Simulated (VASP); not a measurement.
# Al2O3 (Cmc2_1) in VASP: single point with PBEsol

Aim: the single point of Al2O3 with PBEsol.

All numbers are computed with VASP 6.6.1; they aren't measurements. Logs are shortened: lines on timing, memory, paths and dates and some standing lists are left out, and cuts for length are marked.

**1. The cell of the first run**

It takes space group Cmc2_1 (No. 36, orthorhombic). Conventional cell: a = 9.671 Å, b = 5.504 Å, c = 4.925 Å, α = 90.00°, β = 90.00°, γ = 90.00°. Al (site symmetry 1) has 4 O at 1.68 to 1.80 Å within 2.2 Å. Within 2.2 Å of O (site symmetry m) lie 2 Al at 1.68 Å. O (site symmetry 1) has 3 Al at 1.78 to 1.80 Å within 2.4 Å.

**2. Single point, PBEsol**

The input, POSCAR:

```
Al2O3
1.0
    4.8355584300     -2.7521685300      0.0000000000
    4.8355584300      2.7521685300      0.0000000000
    0.0000000000      0.0000000000      4.9245329300
Al O
4 6
Direct
    0.9923289790      0.6713632204      0.9317722300
    0.3286367796      0.0076710210      0.9317722300
    0.6713632204      0.9923289790      0.4317722290
    0.0076710210      0.3286367796      0.4317722290
    0.7808982105      0.2191017895      0.4891511996
    0.8989371307      0.6588360094      0.5875221693
    0.3411639906      0.1010628693      0.5875221693
    0.6588360094      0.8989371307      0.0875221704
    0.1010628693      0.3411639906      0.0875221704
    0.2191017895      0.7808982105      0.9891512006
```

The input, INCAR.step1:

```
SYSTEM = Al2O3
  PREC = Accurate
  ENCUT = 520
  EDIFF = 1E-6
  ISMEAR = 0
  SIGMA = 0.01
  LREAL = .FALSE.
  LASPH = .TRUE.
  NELM = 100
  ALGO = Normal
  ISIF = 2
  LWAVE = .FALSE.
  LCHARG = .TRUE.
  GGA = PS
  NBANDS = 35
```

The input, KPOINTS.step1:

```
Automatic mesh
0
G
  4 4 4
  0 0 0
```

The input, INCAR.step2:

```
SYSTEM = Al2O3
  PREC = Accurate
  ENCUT = 520
  EDIFF = 1E-6
  ISMEAR = -5
  SIGMA = 0.01
  LREAL = .FALSE.
  LASPH = .TRUE.
  NELM = 100
  ALGO = Normal
  ISIF = 2
  LWAVE = .FALSE.
  LCHARG = .FALSE.
  GGA = PS
  LORBIT = 11
  NBANDS = 35
  NEDOS = 2001
  ICHARG = 11
```

The input, KPOINTS.step2:

```
Automatic mesh
0
G
  6 6 6
  0 0 0
```

Potentials or basis: VASP PAW PBE potentials, release 64 (Al, O).

On the command line:

```
> cat potpaw_PBE.64/Al/POTCAR potpaw_PBE.64/O/POTCAR > POTCAR
> cp INCAR.step1 INCAR
> cp KPOINTS.step1 KPOINTS
> mpirun -np 1 vasp_std > vasp.out
> cp INCAR.step2 INCAR
> cp KPOINTS.step2 KPOINTS
> mpirun -np 1 vasp_std > vasp.out
```

OUTCAR:

```text
SYSTEM = Al2O3
   PREC = Accurate
   ENCUT = 520
   EDIFF = 1E-6
   ISMEAR = -5
   LREAL = .FALSE.
   LASPH = .TRUE.
   NELM = 100
   ISIF = 2
   GGA = PS
   LORBIT = 11
   ICHARG = 11

 ion  position               nearest neighbor table
   1  0.992  0.671  0.932-  10 1.68   6 1.78   9 1.79   8 1.80   3 3.03   3 3.03   4 3.09   4 3.09
                             2 3.17   2 3.17   2 3.25
   2  0.329  0.008  0.932-  10 1.68   7 1.78   8 1.79   9 1.80   4 3.03   4 3.03   3 3.09   3 3.09
                             1 3.17   1 3.17   1 3.25
   3  0.671  0.992  0.432-   5 1.68   8 1.78   7 1.79   6 1.80   1 3.03   1 3.03   2 3.09   2 3.09
                             4 3.17   4 3.17   4 3.25
   4  0.008  0.329  0.432-   5 1.68   9 1.78   6 1.79   7 1.80   2 3.03   2 3.03   1 3.09   1 3.09
                             3 3.17   3 3.17   3 3.25
   5  0.781  0.219  0.489-   4 1.68   3 1.68
   6  0.899  0.659  0.588-   1 1.78   4 1.79   3 1.80
   7  0.341  0.101  0.588-   2 1.78   3 1.79   4 1.80
   8  0.659  0.899  0.088-   3 1.78   2 1.79   1 1.80
   9  0.101  0.341  0.088-   4 1.78   1 1.79   2 1.80
  10  0.219  0.781  0.989-   2 1.68   1 1.68

  LATTYP: Found a base centered orthorhombic cell.
 ALAT       =     5.5043370600
 B/A-ratio  =     1.7569993906
 C/A-ratio  =     0.8946641305

  Lattice vectors:

 A1 = (  -4.8355584300,  -2.7521685300,   0.0000000000)
 A2 = (   4.8355584300,  -2.7521685300,   0.0000000000)
 A3 = (   0.0000000000,   0.0000000000,   4.9245329300)

Analysis of symmetry for initial positions (statically):
=====================================================================
 Subroutine PRICEL returns:
 Original cell was already a primitive cell.

 Routine SETGRP: Setting up the symmetry group for a
 base centered orthorhombic supercell.

 Subroutine GETGRP returns: Found  4 space group operations
 (whereof  2 operations were pure point group operations)
 out of a pool of  8 trial point group operations.

The static configuration has the point symmetry C_1h.
 The point group associated with its full space group is C_2v.

Analysis of symmetry for dynamics (positions and initial velocities):
=====================================================================
 Subroutine PRICEL returns:
 Original cell was already a primitive cell.

 Routine SETGRP: Setting up the symmetry group for a
 base centered orthorhombic supercell.

 Subroutine GETGRP returns: Found  4 space group operations
 (whereof  2 operations were pure point group operations)
 out of a pool of  8 trial point group operations.

The dynamic configuration has the point symmetry C_1h.
 The point group associated with its full space group is C_2v.

 Subroutine INISYM returns: Found  4 space group operations
 (whereof  2 operations are pure point group operations),
 and found     1 'primitive' translations

----------------------------------------------------------------------------------------

                                     Primitive cell

  volume of cell :     131.0740

  direct lattice vectors                    reciprocal lattice vectors
     4.835558430 -2.752168530  0.000000000     0.103400674 -0.181674921  0.000000000
     4.835558430  2.752168530  0.000000000     0.103400674  0.181674921  0.000000000
     0.000000000  0.000000000  4.924532930     0.000000000  0.000000000  0.203064943

  length of vectors
     5.563906626  5.563906626  4.924532930     0.209039413  0.209039413  0.203064943

  position of ions in fractional coordinates (direct lattice)
     0.992328979  0.671363220  0.931772230
     0.328636780  0.007671021  0.931772230
     0.671363220  0.992328979  0.431772229
     0.007671021  0.328636780  0.431772229
     0.780898210  0.219101790  0.489151200
     0.898937131  0.658836009  0.587522169
     0.341163991  0.101062869  0.587522169
     0.658836009  0.898937131  0.087522170
     0.101062869  0.341163991  0.087522170
[... 28 lines left out ...]
     0.000000000  0.000000000  0.033844157     0.000000000  0.000000000  0.166666667

  Length of vectors
     0.034839902  0.034839902  0.033844157

  Shift w.r.t. Gamma in fractional coordinates (k-lattice)
     0.000000000  0.000000000  0.000000000

 TETIRR: Found    324 inequivalent tetrahedra from     1296

 Subroutine IBZKPT returns following result:
 ===========================================

 Found     52 irreducible k-points:

 Following reciprocal coordinates:
            Coordinates               Weight
  0.000000  0.000000  0.000000      1.000000
  0.166667 -0.000000  0.000000      4.000000
  0.333333  0.000000  0.000000      4.000000
  0.500000  0.000000  0.000000      2.000000
  0.166667  0.166667  0.000000      2.000000
  0.333333  0.166667  0.000000      4.000000
[... 16 lines left out ...]
  0.333333  0.333333  0.166667      4.000000
  0.500000  0.333333  0.166667      8.000000
 [... further k-points ...]
   k-points           NKPTS =     52   k-points in BZ     NKDIM =     52   number of bands    NBANDS=     35
   number of dos      NEDOS =   2001   number of ions     NIONS =     10
   total plane-waves  NPLWV =  70560
   dimension x,y,z NGX =    42 NGY =   42 NGZ =   40
   dimension x,y,z NGXF=    84 NGYF=   84 NGZF=   80
   ions per type =               4   6
   NGX,Y,Z   is equivalent  to a cutoff of  12.55, 12.55, 13.50 a.u.
   NGXF,Y,Z  is equivalent  to a cutoff of  25.10, 25.10, 27.01 a.u.
 SYSTEM =  Al2O3
   PREC   = accura    normal or accurate (medium, high low for compatibility)
   ISTART =      0    job   : 0-new  1-cont  2-samecut
   ICHARG =     11    charge: 1-file 2-atom 10-const
   ISPIN  =      1    spin polarized calculation?
   LNONCOLLINEAR =      F non collinear calculations
   LSORBIT =      F    spin-orbit coupling
   LASPH  =      T    aspherical Exc in radial PAW
   ENCUT  =  520.0 eV  38.22 Ry    6.18 a.u.  10.35 10.35  9.16*2*pi/ulx,y,z
   NELM   =    100;   NELMIN=  2; NELMDL=  0     # of ELM steps
   EDIFF  = 0.1E-05   stopping-criterion for ELM
   LREAL  =      F    real-space projection
   EDIFFG = 0.1E-04   stopping-criterion for IOM
   NSW    =      0    number of steps for IOM
   IBRION =     -1    ionic relax: 0-MD 1-quasi-New 2-CG
   NFREE  =      0    steps in history (QN), initial steepest desc. (CG)
   ISIF   =      2    stress and relaxation
   ISYM   =      2    0-nonsym 1-usesym 2-fastsym
   POTIM  = 0.5000    time-step for ionic-motion
   TEBEG  =    0.0;   TEEND  =   0.0 temperature during run
   PSTRESS=    0.0 pullay stress
   NELECT =      48.0000    total number of electrons
   NUPDOWN=      -1.0000    fix difference up-down
   EMIN   =  10.00;   EMAX   =-10.00  energy-range for DOS
   EFERMI =   0.00;   METHOD = LEGACY
   ISMEAR =    -5;   SIGMA  =   0.01  broadening in eV -4-tet -1-fermi 0-gaus
   EFERMI_NEDOS =   21; number of points for ismear=-14 and -15
   IALGO  =     38    algorithm
   IMIX   =      4    mixing-type and parameters
     AMIX     =   0.40;   BMIX     =  1.00
     AMIX_MAG =   1.60;   BMIX_MAG =  1.00
  volume/ion in A,a.u.               =      13.11        88.45
  Fermi-wavevector in a.u.,A,eV,Ry     =   1.171250  2.213342 18.664840  1.371827
  Thomas-Fermi vector in A             =   2.307697
   LORBIT       =     11    0 simple, 1 ext, 2 COOP (PROOUT), +10 PAW based schemes
   GGA     = PS    functional components
   LHFCALC =     F    Hartree Fock is set to
   AEXX    =    0.0000 exact exchange contribution
   IVDW    =     0    specifies the selected vdW correction
   LEPSILON=     F    determine dielectric tensor
   LRPA    =     F    only Hartree local field effects (RPA)
 non-spin polarized calculation
 Fermi weights with tetrahedron method with Bloechl corrections
  energy-cutoff  :      520.00
  volume of cell :      131.07
 maximum number of plane-waves:      3548
 NGX is ok and might be reduce to    42

 number of electron      47.9999998 magnetization

 Free energy of the ion-electron system (eV)
  ---------------------------------------------------
  ext. energy  EPLUGINS =         0.00000000
  ---------------------------------------------------
  free energy    TOTEN  =       -77.29560838 eV

  energy without entropy =      -77.29560838  energy(sigma->0) =      -77.29560838

 E-fermi :   1.5874     XC(G=0):  -9.2459

 val. band max:        1.5762827367   @ k =   0.0000   0.0000   0.0000
 cond. band min:       5.8157106923   @ k =   0.0000   0.0000   0.0000
 fundamental gap:      4.2394279556
 Fermi energy:         1.5874125746

 k-point     1 :       0.0000    0.0000    0.0000
  band No.  band energies     occupation
      1     -16.9973      2.00000
      2     -15.8395      2.00000
      3     -15.8117      2.00000
      4     -15.6968      2.00000
      5     -14.1208      2.00000
      6     -14.0874      2.00000
[... 901 lines left out ...]
     34      12.7830      0.00000
     35      13.2948      0.00000

 [... further k-points ...]

------------------------ aborting loop because EDIFF is reached ----------------------------------------

  FORCE on cell =-STRESS in cart. coord.  units (eV):
  Direction    XX          YY          ZZ          XY          YZ          ZX
  --------------------------------------------------------------------------------------
  -------------------------------------------------------------------------------------
  Total        1.9636191      1.5199180      1.5588337      0.0000000      0.0000000      0.0000000
  in kB       24.0022038     18.5786454     19.0543295      0.0000000      0.0000000      0.0000000
  external PRESSURE =      20.5450596 kB  Pullay stress =       0.0000000 kB

 VOLUME and BASIS-vectors are now :
 -----------------------------------------------------------------------------
  energy-cutoff  :      520.00
  volume of cell :      131.07
      direct lattice vectors                 reciprocal lattice vectors
     4.835558430 -2.752168530  0.000000000     0.103400674 -0.181674921  0.000000000
     4.835558430  2.752168530  0.000000000     0.103400674  0.181674921  0.000000000
     0.000000000  0.000000000  4.924532930     0.000000000  0.000000000  0.203064943

 POSITION                                       TOTAL-FORCE (eV/Angst)
 -----------------------------------------------------------------------------------
      8.04488     -0.88335      4.58854         0.031160     -0.005407     -0.018723
      1.62624     -0.88335      4.58854        -0.031160     -0.005407     -0.018723
      8.04488      0.88335      2.12628         0.031160      0.005407     -0.018723
      1.62624      0.88335      2.12628        -0.031160      0.005407     -0.018723
      4.83556     -1.54616      2.40884         0.000000      0.075930      0.081444
      7.53270     -0.66080      2.89327        -0.017777      0.006695     -0.021999
      2.13841     -0.66080      2.89327         0.017777      0.006695     -0.021999
      7.53270      0.66080      0.43101        -0.017777     -0.006695     -0.021999
      2.13841      0.66080      0.43101         0.017777     -0.006695     -0.021999
      4.83556      1.54616      4.87111         0.000000     -0.075930      0.081444
 -----------------------------------------------------------------------------------
    total drift:                               -0.000000      0.000004      0.001510

  FREE ENERGIE OF THE ION-ELECTRON SYSTEM (eV)
  ---------------------------------------------------
  free  energy   TOTEN  =       -77.2956083788 eV

  energy  without entropy=      -77.2956083788  energy(sigma->0) =      -77.29560838

 total charge

# of ion       s       p       d       tot
------------------------------------------
    1        0.352   0.457   0.000   0.809
    2        0.352   0.457   0.000   0.809
    3        0.352   0.457   0.000   0.809
    4        0.352   0.457   0.000   0.809
    5        1.545   3.604   0.000   5.149
    6        1.541   3.640   0.000   5.181
    7        1.541   3.640   0.000   5.181
    8        1.541   3.640   0.000   5.181
    9        1.541   3.640   0.000   5.181
   10        1.545   3.604   0.000   5.149
--------------------------------------------------
tot         10.662  23.598   0.000  34.259
```

Run time: 2.1 min. Hardware: 1 thread of Intel Xeon 6975P-C (Granite Rapids), shared host; peak memory 0.33 GiB.

What came out:

* Valence electrons inside the program's atomic spheres: Al 0.81; O 5.15, 5.18 (each value once)

Caveat: the PAW data sets were made with another functional, which shifts forces and pressure a little.
